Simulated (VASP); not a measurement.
# AlAs5 (P-6m2) in VASP: a series of runs

AlAs5 is run at these levels: PBE; tasks: single point, relaxation of cell and atoms.

All numbers are computed with VASP 6.6.1; they aren't measurements. Logs are shortened: lines on timing, memory, paths and dates and some standing lists are left out, and cuts for length are marked.

### 1 The cell of the first run

The structure is hexagonal, space group P-6m2 (No. 187). The conventional cell has a = 2.965 Å, b = 2.965 Å, c = 14.957 Å, α = 90.00°, β = 90.00°, γ = 120.00°. Al (site symmetry -6m2) has 6 As at 2.77 Å and 6 Al at 2.97 Å within 3.7 Å. As (site symmetry 3m) has 3 Al at 2.77 Å and 9 As at 2.97 to 3.32 Å within 3.7 Å. As (site symmetry 3m) has 12 As at 2.97 to 3.32 Å within 3.9 Å. Within 3.9 Å of As (site symmetry -6m2) lie 12 As at 2.97 to 2.99 Å.

The cell was generated, and may not be a known phase.

### 2 Single point, PBE

File INCAR:

```
SYSTEM = AlAs5
ALGO = Normal
EDIFF = 1E-6
ENCUT = 500
GGA = PE
GGA_COMPAT = .FALSE.
ISIF = 2
ISMEAR = 0
LASPH = .TRUE.
LCHARG = .TRUE.
LELF = .TRUE.
LREAL = .FALSE.
LVHAR = .TRUE.
LWAVE = .FALSE.
NBANDS = 23
NELM = 120
PREC = Accurate
SIGMA = 0.2
```

File KPOINTS:

```
k-points
0
G
  6 6 1
  0 0 0
```

File POSCAR:

```
AlAs5
1.0
    2.9653140123      0.0000000000      0.0000000000
   -1.4826570061      2.5680372648      0.0000000000
    0.0000000000      0.0000000000     14.9569369142
Al As
1 5
Direct
    0.0000000000      0.0000000000      0.0000000000
    0.6666666667      0.3333333333      0.8540683969
    0.0000000000      0.0000000000      0.6641951990
    0.6666666667      0.3333333333      0.5000000000
    0.0000000000      0.0000000000      0.3358048010
    0.6666666667      0.3333333333      0.1459316031
```

Potentials or basis: VASP PAW PBE potentials, release 64 (Al, As).

On the command line:

```
> cat potpaw_PBE.64/Al/POTCAR potpaw_PBE.64/As/POTCAR > POTCAR
> mpirun -np 1 vasp_std > vasp.out
```

OUTCAR:

```text
SYSTEM = AlAs5
   EDIFF = 1E-6
   ENCUT = 500
   GGA = PE
   ISIF = 2
   ISMEAR = 0
   LASPH = .TRUE.
   LREAL = .FALSE.
   NELM = 120
   PREC = Accurate

 ion  position               nearest neighbor table
   1  0.000  0.000  0.000-   2 2.77   6 2.77   2 2.77   6 2.77   2 2.77   6 2.77
   2  0.667  0.333  0.854-   1 2.77   1 2.77   1 2.77
   3  0.000  0.000  0.664-
   4  0.667  0.333  0.500-
   5  0.000  0.000  0.336-
   6  0.667  0.333  0.146-   1 2.77   1 2.77   1 2.77

  LATTYP: Found a hexagonal cell.
 ALAT       =     2.9653140123
 C/A-ratio  =     5.0439639283

  Lattice vectors:

 A1 = (   2.9653140123,   0.0000000000,   0.0000000000)
 A2 = (  -1.4826570061,   2.5680372648,   0.0000000000)
 A3 = (   0.0000000000,   0.0000000000,  14.9569369142)

Analysis of symmetry for initial positions (statically):
=====================================================================
 Subroutine PRICEL returns:
 Original cell was already a primitive cell.

 Routine SETGRP: Setting up the symmetry group for a
 hexagonal supercell.

 Subroutine GETGRP returns: Found 12 space group operations
 (whereof 12 operations were pure point group operations)
 out of a pool of 24 trial point group operations.

The static configuration has the point symmetry D_3h.

Analysis of symmetry for dynamics (positions and initial velocities):
=====================================================================
 Subroutine PRICEL returns:
 Original cell was already a primitive cell.

 Routine SETGRP: Setting up the symmetry group for a
 hexagonal supercell.

 Subroutine GETGRP returns: Found 12 space group operations
 (whereof 12 operations were pure point group operations)
 out of a pool of 24 trial point group operations.

The dynamic configuration has the point symmetry D_3h.

 Subroutine INISYM returns: Found 12 space group operations
 (whereof 12 operations are pure point group operations),
 and found     1 'primitive' translations

----------------------------------------------------------------------------------------

                                     Primitive cell

  volume of cell :     113.8976

  direct lattice vectors                    reciprocal lattice vectors
     2.965314012  0.000000000  0.000000000     0.337232413  0.194701224  0.000000000
    -1.482657006  2.568037265  0.000000000     0.000000000  0.389402449  0.000000000
     0.000000000  0.000000000 14.956936914     0.000000000  0.000000000  0.066858609

  length of vectors
     2.965314012  2.965314012 14.956936914     0.389402449  0.389402449  0.066858609

  position of ions in fractional coordinates (direct lattice)
     0.000000000  0.000000000  0.000000000
     0.666666667  0.333333333  0.854068397
     0.000000000  0.000000000  0.664195199
     0.666666667  0.333333333  0.500000000
     0.000000000  0.000000000  0.335804801
     0.666666667  0.333333333  0.145931603

  ion indices of the primitive-cell ions
   primitive index   ion index
                 1           1
                 2           2
                 3           3
                 4           4
                 5           5
                 6           6

----------------------------------------------------------------------------------------

 KPOINTS: k-points

Automatic generation of k-mesh.
 Grid dimensions read from file:
 generate k-points for:    6    6    1

 Generating k-lattice:

  Cartesian coordinates                     Fractional coordinates (reciprocal lattice)
     0.056205402  0.032450204  0.000000000     0.166666667  0.000000000  0.000000000
     0.000000000  0.064900408  0.000000000     0.000000000  0.166666667  0.000000000
     0.000000000  0.000000000  0.066858609     0.000000000  0.000000000  1.000000000

  Length of vectors
     0.064900408  0.064900408  0.066858609

  Shift w.r.t. Gamma in fractional coordinates (k-lattice)
     0.000000000  0.000000000  0.000000000

 Subroutine IBZKPT returns following result:
 ===========================================

 Found      7 irreducible k-points:

 Following reciprocal coordinates:
            Coordinates               Weight
  0.000000  0.000000  0.000000      1.000000
  0.166667  0.000000  0.000000      6.000000
  0.333333  0.000000  0.000000      6.000000
  0.500000  0.000000  0.000000      3.000000
  0.166667  0.166667  0.000000      6.000000
  0.333333  0.166667  0.000000     12.000000
  0.333333  0.333333  0.000000      2.000000
   k-points           NKPTS =      7   k-points in BZ     NKDIM =      7   number of bands    NBANDS=     23
   number of dos      NEDOS =    301   number of ions     NIONS =      6
   total plane-waves  NPLWV =  64512
   dimension x,y,z NGX =    24 NGY =   24 NGZ =  112
   dimension x,y,z NGXF=    48 NGYF=   48 NGZF=  224
   ions per type =               1   5
   NGX,Y,Z   is equivalent  to a cutoff of  13.46, 13.46, 12.45 a.u.
   NGXF,Y,Z  is equivalent  to a cutoff of  26.91, 26.91, 24.90 a.u.
 SYSTEM =  AlAs5
[... 38 lines left out ...]
   LEPSILON=     F    determine dielectric tensor
   LRPA    =     F    only Hartree local field effects (RPA)
 non-spin polarized calculation
 Gauss-broadening in eV      SIGMA  =   0.20
  energy-cutoff  :      500.00
  volume of cell :      113.90
 maximum number of plane-waves:      2935
 NGX is ok and might be reduce to    24

 number of electron      28.0000002 magnetization

 Free energy of the ion-electron system (eV)
  ---------------------------------------------------
  ext. energy  EPLUGINS =         0.00000000
  ---------------------------------------------------
  free energy    TOTEN  =       -24.90000270 eV

  energy without entropy =      -24.85135177  energy(sigma->0) =      -24.87567724

 E-fermi :   6.5196     XC(G=0): -10.5715

 val. band max:        6.3119650386   @ k =   0.3333   0.3333   0.0000
 cond. band min:       6.6245493505   @ k =   0.3333   0.1667   0.0000
 fundamental gap:      0.3125843119
 Fermi energy:         6.5195885365

 k-point     1 :       0.0000    0.0000    0.0000
  band No.  band energies     occupation
      1      -8.3972      2.00000
      2      -7.5714      2.00000
      3      -7.5025      2.00000
      4      -6.5620      2.00000
      5      -5.3112      2.00000
      6      -1.5621      2.00000
[... 15 lines left out ...]
     22      14.5418      0.00000
     23      16.5191      0.00000

 k-point     2 :       0.1667    0.0000    0.0000
  band No.  band energies     occupation
      1      -7.8057      2.00000
      2      -6.9844      2.00000
      3      -6.9191      2.00000
      4      -5.9894      2.00000
      5      -4.7597      2.00000
      6      -0.9728      2.00000
[... 15 lines left out ...]
     22      13.2054      0.00000
     23      14.1434      0.00000

 k-point     3 :       0.3333    0.0000    0.0000
  band No.  band energies     occupation
      1      -6.0883      2.00000
      2      -5.3004      2.00000
      3      -5.2417      2.00000
      4      -4.3752      2.00000
      5      -3.2891      2.00000
      6       0.6338      2.00000
[... 15 lines left out ...]
     22      10.5941      0.00000
     23      11.9836      0.00000

 k-point     4 :       0.5000    0.0000    0.0000
  band No.  band energies     occupation
      1      -4.1177      2.00000
      2      -3.5855      2.00000
      3      -3.4537      2.00000
      4      -2.9852      2.00000
      5      -2.8298      2.00000
      6      -0.0808      2.00000
[... 15 lines left out ...]
     22      10.0909      0.00000
     23      10.4000      0.00000

 k-point     5 :       0.1667    0.1667    0.0000
  band No.  band energies     occupation
      1      -6.6462      2.00000
      2      -5.8416      2.00000
      3      -5.7820      2.00000
      4      -4.8853      2.00000
      5      -3.7258      2.00000
      6       0.1580      2.00000
[... 15 lines left out ...]
     22      11.4558      0.00000
     23      11.9299      0.00000

 k-point     6 :       0.3333    0.1667    0.0000
  band No.  band energies     occupation
      1      -4.5313      2.00000
      2      -3.8565      2.00000
      3      -3.7792      2.00000
      4      -3.0908      2.00000
      5      -2.4497      2.00000
      6       1.0423      2.00000
[... 15 lines left out ...]
     22      10.0568      0.00000
     23      11.2588      0.00000

 k-point     7 :       0.3333    0.3333    0.0000
  band No.  band energies     occupation
      1      -2.8822      2.00000
      2      -2.7557      2.00000
      3      -2.6035      2.00000
      4      -2.4946      2.00000
      5      -2.3926      2.00000
      6       1.4910      2.00000
[... 15 lines left out ...]
     22       9.2375      0.00000
     23      10.9678      0.00000

------------------------ aborting loop because EDIFF is reached ----------------------------------------

  FORCE on cell =-STRESS in cart. coord.  units (eV):
  Direction    XX          YY          ZZ          XY          YZ          ZX
  --------------------------------------------------------------------------------------
  -------------------------------------------------------------------------------------
  Total        0.0596697      0.0596697      0.3197555      0.0000000      0.0000000      0.0000000
  in kB        0.8393636      0.8393636      4.4979422      0.0000000      0.0000000      0.0000000
  external PRESSURE =       2.0588898 kB  Pullay stress =       0.0000000 kB

 VOLUME and BASIS-vectors are now :
 -----------------------------------------------------------------------------
  energy-cutoff  :      500.00
  volume of cell :      113.90
      direct lattice vectors                 reciprocal lattice vectors
     2.965314012  0.000000000  0.000000000     0.337232413  0.194701224  0.000000000
    -1.482657006  2.568037265  0.000000000     0.000000000  0.389402449  0.000000000
     0.000000000  0.000000000 14.956936914     0.000000000  0.000000000  0.066858609

 POSITION                                       TOTAL-FORCE (eV/Angst)
 -----------------------------------------------------------------------------------
      0.00000      0.00000      0.00000         0.000000     -0.000000     -0.000000
      1.48266      0.85601     12.77425        -0.000000     -0.000000      0.001557
      0.00000      0.00000      9.93433         0.000000     -0.000000     -0.052813
      1.48266      0.85601      7.47847        -0.000000      0.000000     -0.000000
      0.00000      0.00000      5.02261         0.000000     -0.000000      0.052813
      1.48266      0.85601      2.18269        -0.000000      0.000000     -0.001557
 -----------------------------------------------------------------------------------
    total drift:                               -0.000000      0.000000      0.000000

  FREE ENERGIE OF THE ION-ELECTRON SYSTEM (eV)
  ---------------------------------------------------
  free  energy   TOTEN  =       -24.9000027022 eV

  energy  without entropy=      -24.8513517738  energy(sigma->0) =      -24.87567724
```

It took 35 s on 1 thread of Intel Xeon 8481C, shared host; peak memory 0.24 GiB.

What came out:

- Free energy: -24.9000 eV
- Pressure: 0.2 GPa
- Largest force: 0.053 eV/Å
- Band gap on the k mesh: zero (bands 14 and 15 overlap by 7.06 eV)

Forces in eV/Å, atoms in the order of the input:
```
Al   0.000  0.000  0.000
As   0.000  0.000  0.002
As   0.000  0.000 -0.053
As   0.000  0.000  0.000
As   0.000  0.000  0.053
As   0.000  0.000 -0.002
```

Caveat: the k points lie up to 0.42 Å⁻¹ apart, too coarse for converged energies and pressures of a metal.

### 3 Relaxation of cell and atoms, PBE

This run uses another cell than the first one, of 26.25 Å³/atom.

File INCAR:

```
PREC = Accurate
ENCUT = 500
EDIFF = 1E-7
ISMEAR = 0
SIGMA = 0.2
LREAL = F
LASPH = T
NELM = 120
ALGO = Normal
ISIF = 3
LWAVE = F
LCHARG = F
GGA = PE
IBRION = 2
NSW = 36
EDIFFG = -0.08
GGA_COMPAT = F
NELMIN = 4
```

File KPOINTS:

```
regular mesh
0
Gamma
  3 3 3
```

File POSCAR:

```
AlAs5
1.0
    5.7547249200      0.0000000000      0.0000000000
   -2.8773624600      4.9837379800      0.0000000000
    0.0000000000      0.0000000000      5.4918476400
Al As
1 5
Direct
    0.0000000000      0.0000000000      0.5000000000
    0.6666666700      0.3333333300      0.5000000000
    0.0000000000      0.0000000000      0.0000000000
    0.4989398600      0.5010601400      0.0000000000
    0.4989398600      0.9978797200      0.0000000000
    0.0021202800      0.5010601400      0.0000000000
```

Potentials or basis: VASP PAW PBE potentials, release 64 (Al, As).

On the command line:

```
> cat potpaw_PBE.64/Al/POTCAR potpaw_PBE.64/As/POTCAR > POTCAR
> mpirun -np 1 vasp_std > vasp.out
```

It took 5.5 min on 1 thread of Intel Xeon (Emerald Rapids), shared host; peak memory 0.26 GiB.

Results (log left out):

| Quantity | Value |
| --- | --- |
| Free energy | -23.8841 eV |
| Relaxed volume | 23.54 Å³/atom |
| Relaxed cell | a = 5.902 Å, b = 5.902 Å, c = 4.681 Å, α = 90.00°, β = 90.00°, γ = 120.00° |
| Space group after relaxing (to 0.1 Å) | P-6m2 (No. 187) |
| Energy gained by relaxing | 131.7 meV/atom |
| Ionic steps | 12 |
| Pressure after relaxing | 0.3 GPa |
| Largest force after relaxing | 0.076 eV/Å |
| Band gap on the k mesh | zero (bands 14 and 15 overlap by 0.64 eV) |

Forces on the atoms (eV/Å):
```
Al   0.000  0.000  0.000
As   0.000  0.000  0.000
As   0.000  0.000  0.000
As   0.066 -0.038  0.000
As   0.000  0.076  0.000
As  -0.066 -0.038  0.000
```

Stress tensor (GPa, compression positive):
```
0.32 0.00 0.00
0.00 0.32 0.00
0.00 0.00 0.19
```

Step by step:
```csv
step,energy change (eV),largest force (eV/Å),pressure (GPa),volume (Å³)
1,0.0000,0.0315,-3.63,157.51
2,-0.4066,0.0048,-0.60,144.22
3,-0.5061,0.0812,2.19,136.70
4,-0.6356,0.2370,1.89,137.37
5,-0.6422,0.1980,1.83,137.30
6,-0.6632,0.1331,-0.83,143.01
7,-0.6670,0.1486,-0.12,141.36
8,-0.6711,0.1758,-0.14,141.30
9,-0.6865,0.2488,-0.17,141.13
10,-0.7282,0.3242,-0.11,140.77
11,-0.7881,0.0108,0.65,140.05
12,-0.7901,0.0757,0.28,141.23
```

Final structure:
```cif
data_structure
_symmetry_space_group_name_H-M 'P 1'
_symmetry_Int_Tables_number 1
_cell_length_a 5.9024
_cell_length_b 5.9024
_cell_length_c 4.6811
_cell_angle_alpha 90.000
_cell_angle_beta 90.000
_cell_angle_gamma 120.000
_cell_volume 141.23
loop_
_atom_site_label
_atom_site_type_symbol
_atom_site_fract_x
_atom_site_fract_y
_atom_site_fract_z
_atom_site_occupancy
Al1 Al 0.00000 0.00000 0.50000 1
As1 As 0.66667 0.33333 0.50000 1
As2 As 0.00000 0.00000 0.00000 1
As3 As 0.47985 0.52015 0.00000 1
As4 As 0.47985 0.95970 0.00000 1
As5 As 0.04030 0.52015 0.00000 1
```

Levels at points of the mesh, in eV from the Fermi level:
```tsv
k point	band 11	band 12	band 13	band 14	band 15	band 16	band 17	band 18
(0.00, 0.00, 0.00)	-1.73	-0.50	-0.50	0.15	0.15	1.00	1.64	1.64
```

Caveat: the k points lie up to 0.45 Å⁻¹ apart in the final cell, too coarse for converged energies and pressures of a metal; semilocal functionals underestimate gaps, and a narrow one can read as zero; the relaxation stopped at a loose force limit of 0.08 eV/Å, so its end isn't a converged minimum.

### 4 Single point, PBE

This run uses another cell than the first one, of 24.51 Å³/atom.

File INCAR:

```
SYSTEM = AlAs5
ALGO = Normal ; EDIFF = 1E-6
ENCUT = 500 ; GGA = PE
GGA_COMPAT = .False. ; ISIF = 2
ISMEAR = 0 ; LASPH = .True.
LCHARG = .False. ; LREAL = .False.
LWAVE = .False. ; NBANDS = 23
NELM = 120 ; PREC = Accurate
SIGMA = 0.1
```

File KPOINTS:

```
k-points
0
Gamma
  6 6 2
  0 0 0
```

File POSCAR:

```
AlAs5
1.0
    4.3592175119      0.0000000000      0.0000000000
   -2.1796087560      3.7751931060      0.0000000000
    0.0000000000      0.0000000000      8.9370649181
Al As
1 5
Direct
    0.3333333333      0.6666666667      0.0000000000
    0.6666666667      0.3333333333      0.3629211962
    0.6666666667      0.3333333333      0.6370788038
    0.3333333333      0.6666666667      0.7084951656
    0.3333333333      0.6666666667      0.2915048344
    0.0000000000      0.0000000000      0.0000000000
```

On the command line:

```
> cat potpaw_PBE.64/Al/POTCAR potpaw_PBE.64/As/POTCAR > POTCAR
> mpirun -np 1 vasp_std > vasp.out
```

It took 63 s on 1 thread of Intel Xeon 8481C, shared host; peak memory 0.24 GiB.

Results (log left out):

- Free energy: -26.5691 eV
- Pressure: 0.5 GPa
- Largest force: 0.260 eV/Å
- Band gap on the k mesh: zero (bands 14 and 15 overlap by 1.30 eV)

Forces in eV/Å, atoms in the order of the input:
```
Al   0.000  0.000  0.000
As   0.000  0.000 -0.260
As   0.000  0.000  0.260
As   0.000  0.000 -0.059
As   0.000  0.000  0.059
As   0.000  0.000  0.000
```

Stress tensor (GPa, compression positive):
```
0.44 0.00 0.00
0.00 0.44 0.00
0.00 0.00 0.53
```

Levels at points of the mesh, in eV from the Fermi level:
```csv
k point,band 10,band 11,band 12,band 13,band 14,band 15,band 16,band 17,band 18,band 19
"(0.00, 0.00, 0.00)",-2.64,-2.64,-1.96,-1.71,-1.71,0.86,0.86,1.15,1.69,1.69
"(0.50, 0.00, 0.00)",-2.75,-2.53,-2.35,-2.11,-0.93,0.74,1.67,2.11,3.10,3.51
"(0.00, 0.00, 0.50)",-2.75,-2.08,-1.91,-1.58,-1.58,0.56,0.56,0.60,1.41,2.03
"(0.50, 0.00, 0.50)",-3.43,-2.10,-1.84,-1.49,-0.51,0.02,1.35,2.52,3.09,3.41
```

### 5 Overview

```tsv
task	cell	k mesh	smearing	gap on the mesh (eV)	pressure (GPa)	largest force (eV/Å)
single point	a = 2.965, b = 2.965, c = 14.957 Å, angles 90.0, 90.0, 120.0°, 6 atoms, atomic positions A	6 × 6 × 1	gaussian 0.2 eV	none	0.2	0.05
relaxation of cell and atoms	relaxed from a = 5.755, b = 5.755, c = 5.492 Å, angles 90.0, 90.0, 120.0°, 6 atoms, atomic positions B	3 × 3 × 3	gaussian 0.2 eV	none	0.3	0.08
single point	a = 4.359, b = 4.359, c = 8.937 Å, angles 90.0, 90.0, 120.0°, 6 atoms, atomic positions C	6 × 6 × 2	gaussian 0.1 eV	none	0.5	0.26
```

Alike in all rows: level PBE; potentials or basis VASP PAW PBE potentials, release 64 (Al, As); no spin polarisation; cutoff (eV) 500.

Caveats: some runs use coarse meshes; semilocal functionals underestimate gaps, and a narrow one can read as zero (at least some runs); the relaxation stopped at a loose force limit of 0.08 eV/Å, so its end isn't a converged minimum (at least some runs).

Total energies depend on the potentials used, so only differences within one code and one set of settings carry meaning.

The gap in the log of VASP goes by the Fermi energy; the results here count the filled bands.